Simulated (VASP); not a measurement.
# Si (Ibca) in VASP: a series of runs

Si is run at these levels: LDA; tasks: single point.

All numbers are computed with VASP 6.6.1; they aren't measurements. Logs are shortened: lines on timing, memory, paths and dates and some standing lists are left out, and cuts for length are marked.

## 1. The cell of the first run

The structure is orthorhombic, space group Ibca (No. 73). The conventional cell has a = 5.911 Å, b = 5.911 Å, c = 6.567 Å, α = 90.00°, β = 90.00°, γ = 90.00°. Si (site symmetry 1) has 4 Si at 2.12 to 2.29 Å within 2.8 Å.

## 2. Single point, LDA (strain -0.1000 x Voigt [1, 1, 0, 0, 0, 0])

File INCAR:

```
SYSTEM = Si
ALGO = Normal ; EDIFF = 1E-6
ENCUT = 520 ; ISIF = 2
ISMEAR = 0 ; LASPH = .True.
LCHARG = .True. ; LELF = .True.
LREAL = .False. ; LVHAR = .True.
LWAVE = .False. ; NBANDS = 26
NELM = 100 ; PREC = Accurate
SIGMA = 0.15
```

File KPOINTS:

```
k-points
0
Gamma
  8 8 8
  0 0 0
```

File POSCAR:

```
Si
1.0
   -2.9553250890      2.9553250890      3.2836945433
    2.9553250890     -2.9553250890      3.2836945433
    2.9553250890      2.9553250890     -3.2836945433
Si
8
Direct
    0.2044837085      0.2044837085      0.2044837085
    0.5000000000      0.0000000000      0.2955162915
    0.2955162915      0.5000000000      0.0000000000
    0.0000000000      0.2955162915      0.5000000000
    0.7955162915      0.7955162915      0.7955162915
    0.5000000000      0.0000000000      0.7044837085
    0.7044837085      0.5000000000      0.0000000000
    0.0000000000      0.7044837085      0.5000000000
```

Potentials or basis: VASP PAW LDA potentials, release 64 (Si).

The run is started by

```bash
$ cat potpaw_LDA.64/Si/POTCAR > POTCAR
$ mpirun -np 1 vasp_std > vasp.out
```

OUTCAR:

```text
SYSTEM = Si
   EDIFF = 1E-6
   ENCUT = 520
   ISIF = 2
   ISMEAR = 0
   LASPH = .True.
   LREAL = .False.
   NELM = 100
   PREC = Accurate

 ion  position               nearest neighbor table
   1  0.204  0.204  0.204-   2 2.12   5 2.17   4 2.20   3 2.29   5 3.14
   2  0.500  0.000  0.296-   1 2.12   6 2.17   3 2.20   4 2.29   6 3.14
   3  0.296  0.500  0.000-   4 2.12   7 2.17   2 2.20   1 2.29   7 3.14
   4  0.000  0.296  0.500-   3 2.12   8 2.17   1 2.20   2 2.29   8 3.14
   5  0.796  0.796  0.796-   6 2.12   1 2.17   8 2.20   7 2.29   1 3.14
   6  0.500  0.000  0.704-   5 2.12   2 2.17   7 2.20   8 2.29   2 3.14
   7  0.704  0.500  0.000-   8 2.12   3 2.17   6 2.20   5 2.29   3 3.14
   8  0.000  0.704  0.500-   7 2.12   4 2.17   5 2.20   6 2.29   4 3.14

  LATTYP: Found a body centered tetragonal cell.
 ALAT       =     5.9106501780
 C/A-ratio  =     1.1111111111

  Lattice vectors:

 A1 = (  -2.9553250890,   2.9553250890,   3.2836945433)
 A2 = (   2.9553250890,  -2.9553250890,   3.2836945433)
 A3 = (   2.9553250890,   2.9553250890,  -3.2836945433)

Analysis of symmetry for initial positions (statically):
=====================================================================
 Subroutine PRICEL returns:
 Original cell was already a primitive cell.

 Routine SETGRP: Setting up the symmetry group for a
 body centered tetragonal supercell.

 Subroutine GETGRP returns: Found  8 space group operations
 (whereof  2 operations were pure point group operations)
 out of a pool of 16 trial point group operations.

The static configuration has the point symmetry S_2 .
 The point group associated with its full space group is D_2h.

Analysis of symmetry for dynamics (positions and initial velocities):
=====================================================================
 Subroutine PRICEL returns:
 Original cell was already a primitive cell.

 Routine SETGRP: Setting up the symmetry group for a
 body centered tetragonal supercell.

 Subroutine GETGRP returns: Found  8 space group operations
 (whereof  2 operations were pure point group operations)
 out of a pool of 16 trial point group operations.

The dynamic configuration has the point symmetry S_2 .
 The point group associated with its full space group is D_2h.

 Subroutine INISYM returns: Found  8 space group operations
 (whereof  2 operations are pure point group operations),
 and found     1 'primitive' translations

----------------------------------------------------------------------------------------

                                     Primitive cell

  volume of cell :     114.7184

  direct lattice vectors                    reciprocal lattice vectors
    -2.955325089  2.955325089  3.283694543     0.000000000  0.169186125  0.152267513
     2.955325089 -2.955325089  3.283694543     0.169186125  0.000000000  0.152267513
     2.955325089  2.955325089 -3.283694543     0.169186125  0.169186125  0.000000000

  length of vectors
     5.315123951  5.315123951  5.315123951     0.227616652  0.227616652  0.239265313

  position of ions in fractional coordinates (direct lattice)
     0.204483708  0.204483708  0.204483708
     0.500000000  0.000000000  0.295516292
     0.295516292  0.500000000  0.000000000
     1.000000000  0.295516292  0.500000000
     0.795516292  0.795516292  0.795516292
     0.500000000  1.000000000  0.704483708
     0.704483708  0.500000000  0.000000000
     0.000000000  0.704483708  0.500000000

  ion indices of the primitive-cell ions
   primitive index   ion index
                 1           1
                 2           2
                 3           3
                 4           4
                 5           5
                 6           6
                 7           7
                 8           8

----------------------------------------------------------------------------------------

 KPOINTS: k-points

Automatic generation of k-mesh.
 Grid dimensions read from file:
 generate k-points for:    8    8    8

 Generating k-lattice:

  Cartesian coordinates                     Fractional coordinates (reciprocal lattice)
     0.000000000  0.021148266  0.019033439     0.125000000  0.000000000 -0.000000000
     0.021148266  0.000000000  0.019033439     0.000000000  0.125000000 -0.000000000
     0.021148266  0.021148266  0.000000000     0.000000000  0.000000000  0.125000000

  Length of vectors
     0.028452082  0.028452082  0.029908164

  Shift w.r.t. Gamma in fractional coordinates (k-lattice)
     0.000000000  0.000000000  0.000000000

 Subroutine IBZKPT returns following result:
 ===========================================

 Found     95 irreducible k-points:

 Following reciprocal coordinates:
            Coordinates               Weight
  0.000000  0.000000  0.000000      1.000000
  0.125000  0.000000  0.000000      4.000000
  0.000000  0.125000  0.000000      4.000000
  0.250000  0.000000  0.000000      4.000000
  0.000000  0.250000  0.000000      4.000000
  0.375000 -0.000000  0.000000      4.000000
[... 16 lines left out ...]
  0.375000  0.250000  0.000000      8.000000
  0.000000 -0.375000 -0.250000      8.000000
 [... further k-points ...]
   k-points           NKPTS =     95   k-points in BZ     NKDIM =     95   number of bands    NBANDS=     26
   number of dos      NEDOS =    301   number of ions     NIONS =      8
   total plane-waves  NPLWV =  64000
   dimension x,y,z NGX =    40 NGY =   40 NGZ =   40
   dimension x,y,z NGXF=    80 NGYF=   80 NGZF=   80
   ions per type =               8
   NGX,Y,Z   is equivalent  to a cutoff of  12.51, 12.51, 12.51 a.u.
   NGXF,Y,Z  is equivalent  to a cutoff of  25.02, 25.02, 25.02 a.u.
 SYSTEM =  Si
   PREC   = accura    normal or accurate (medium, high low for compatibility)
   ISTART =      0    job   : 0-new  1-cont  2-samecut
   ICHARG =      2    charge: 1-file 2-atom 10-const
   ISPIN  =      1    spin polarized calculation?
   LNONCOLLINEAR =      F non collinear calculations
   LSORBIT =      F    spin-orbit coupling
   LASPH  =      T    aspherical Exc in radial PAW
   ENCUT  =  520.0 eV  38.22 Ry    6.18 a.u.   9.88  9.88  9.88*2*pi/ulx,y,z
   NELM   =    100;   NELMIN=  2; NELMDL= -5     # of ELM steps
   EDIFF  = 0.1E-05   stopping-criterion for ELM
   LREAL  =      F    real-space projection
   EDIFFG = 0.1E-04   stopping-criterion for IOM
   NSW    =      0    number of steps for IOM
   IBRION =     -1    ionic relax: 0-MD 1-quasi-New 2-CG
   NFREE  =      0    steps in history (QN), initial steepest desc. (CG)
   ISIF   =      2    stress and relaxation
   ISYM   =      2    0-nonsym 1-usesym 2-fastsym
   POTIM  = 0.5000    time-step for ionic-motion
   TEBEG  =    0.0;   TEEND  =   0.0 temperature during run
   PSTRESS=    0.0 pullay stress
   NELECT =      32.0000    total number of electrons
   NUPDOWN=      -1.0000    fix difference up-down
   EMIN   =  10.00;   EMAX   =-10.00  energy-range for DOS
   EFERMI =   0.00;   METHOD = LEGACY
   ISMEAR =     0;   SIGMA  =   0.15  broadening in eV -4-tet -1-fermi 0-gaus
   EFERMI_NEDOS =   21; number of points for ismear=-14 and -15
   IALGO  =     38    algorithm
   IMIX   =      4    mixing-type and parameters
     AMIX     =   0.40;   BMIX     =  1.00
     AMIX_MAG =   1.60;   BMIX_MAG =  1.00
  volume/ion in A,a.u.               =      14.34        96.77
  Fermi-wavevector in a.u.,A,eV,Ry     =   1.069663  2.021370 15.567506  1.144179
  Thomas-Fermi vector in A             =   2.205350
   LORBIT       =      0    0 simple, 1 ext, 2 COOP (PROOUT), +10 PAW based schemes
   GGA     = CA    functional components
   LHFCALC =     F    Hartree Fock is set to
   AEXX    =    0.0000 exact exchange contribution
   IVDW    =     0    specifies the selected vdW correction
   LEPSILON=     F    determine dielectric tensor
   LRPA    =     F    only Hartree local field effects (RPA)
 non-spin polarized calculation
 Gauss-broadening in eV      SIGMA  =   0.15
  energy-cutoff  :      520.00
  volume of cell :      114.72
 maximum number of plane-waves:      3108
   NGX = 19   NGY = 19   NGZ = 19

 number of electron      32.0000000 magnetization

 Free energy of the ion-electron system (eV)
  ---------------------------------------------------
  ext. energy  EPLUGINS =         0.00000000
  ---------------------------------------------------
  free energy    TOTEN  =       -43.73632297 eV

  energy without entropy =      -43.72019711  energy(sigma->0) =      -43.72826004

 E-fermi :   9.8134     XC(G=0): -11.0673

 val. band max:        9.8101330674   @ k =  -0.2500   0.3750   0.5000
 cond. band min:       9.8317443219   @ k =  -0.3750   0.5000   0.3750
 fundamental gap:      0.0216112545
 Fermi energy:         9.8134104607

 k-point     1 :       0.0000    0.0000    0.0000
  band No.  band energies     occupation
      1      -4.6400      2.00000
      2       0.9275      2.00000
      3       1.1215      2.00000
      4       1.1384      2.00000
      5       2.0088      2.00000
      6       2.4221      2.00000
[... 18 lines left out ...]
     25      16.2515      0.00000
     26      16.4101      0.00000

 k-point     2 :       0.1250    0.0000    0.0000
  band No.  band energies     occupation
      1      -4.5282      2.00000
      2       0.3006      2.00000
      3       0.6988      2.00000
      4       1.5191      2.00000
      5       1.6163      2.00000
      6       2.2952      2.00000
[... 18 lines left out ...]
     25      16.2199      0.00000
     26      16.2282      0.00000

 k-point     3 :       0.0000    0.1250    0.0000
  band No.  band energies     occupation
      1      -4.5283      2.00000
      2       0.2849      2.00000
      3       0.9202      2.00000
      4       1.0649      2.00000
      5       1.7675      2.00000
      6       2.6586      2.00000
[... 572 lines left out ...]
 k-point    23 :       0.3750    0.2500    0.0000
  band No.  band energies     occupation
      1      -2.6475      2.00000
      2      -2.4251      2.00000
      3      -1.4889      2.00000
      4       0.0834      2.00000
      5       2.3762      2.00000
      6       2.6183      2.00000
[... 18 lines left out ...]
     25      14.8317      0.00000
     26      15.2232      0.00000

 k-point    24 :       0.0000   -0.3750   -0.2500
  band No.  band energies     occupation
      1      -2.6473      2.00000
      2      -2.4287      2.00000
      3      -1.4800      2.00000
      4       0.0907      2.00000
      5       2.2739      2.00000
      6       2.5856      2.00000
[... 18 lines left out ...]
     25      15.1746      0.00000
     26      15.4725      0.00000

 [... further k-points ...]
[... 5 lines left out ...]
  --------------------------------------------------------------------------------------
  -------------------------------------------------------------------------------------
  Total       29.1690968     30.4375530     14.4822770      0.0000000      0.0000000      0.0000000
  in kB      407.3805592    425.0960347    202.2619406      0.0000000      0.0000000      0.0000000
  external PRESSURE =     344.9128448 kB  Pullay stress =       0.0000000 kB

 VOLUME and BASIS-vectors are now :
 -----------------------------------------------------------------------------
  energy-cutoff  :      520.00
  volume of cell :      114.72
      direct lattice vectors                 reciprocal lattice vectors
    -2.955325089  2.955325089  3.283694543     0.000000000  0.169186125  0.152267513
     2.955325089 -2.955325089  3.283694543     0.169186125  0.000000000  0.152267513
     2.955325089  2.955325089 -3.283694543     0.169186125  0.169186125  0.000000000

 POSITION                                       TOTAL-FORCE (eV/Angst)
 -----------------------------------------------------------------------------------
      0.60432      0.60432      0.67146         1.273229     -0.637289      1.486520
     -0.60432      2.35101      0.67146        -1.273229      0.637289      1.486520
      0.60432     -0.60432      2.61223         1.273229      0.637289     -1.486520
      2.35101      0.60432     -0.67146        -1.273229     -0.637289     -1.486520
      2.35101      2.35101      2.61223        -1.273229      0.637289     -1.486520
      0.60432      3.55964     -0.67146         1.273229     -0.637289     -1.486520
     -0.60432      0.60432      3.95516        -1.273229     -0.637289      1.486520
      3.55964     -0.60432      0.67146         1.273229      0.637289      1.486520
 -----------------------------------------------------------------------------------
    total drift:                                0.000000      0.000000      0.000000

  FREE ENERGIE OF THE ION-ELECTRON SYSTEM (eV)
  ---------------------------------------------------
  free  energy   TOTEN  =       -43.7363229659 eV

  energy  without entropy=      -43.7201971112  energy(sigma->0) =      -43.72826004
```

It took 2.7 min on 1 thread of Intel Xeon Platinum 8488C (Sapphire Rapids), shared host; peak memory 0.31 GiB.

What came out:

```
Free energy            : -43.7363 eV
Pressure               : 34.5 GPa
Largest force          : 2.058 eV/Å
Band gap on the k mesh : zero (bands 16 and 17 overlap by 0.82 eV)
```

Forces in eV/Å, atoms in the order of the input:
```
Si   1.273 -0.637  1.487
Si  -1.273  0.637  1.487
Si   1.273  0.637 -1.487
Si  -1.273 -0.637 -1.487
Si  -1.273  0.637 -1.487
Si   1.273 -0.637 -1.487
Si  -1.273 -0.637  1.487
Si   1.273  0.637  1.487
```

Caveat: the cell differs from its parent crystal (strain -0.1000 x Voigt [1, 1, 0, 0, 0, 0]); the stress differs along the axes, from 20 to 43 GPa; forces of over 1 eV/Å act on the atoms, so gaps and moduli don't describe the material at rest.

(Continued in part 2 of 2.)

The gap in the log of VASP goes by the Fermi energy; the results here count the filled bands.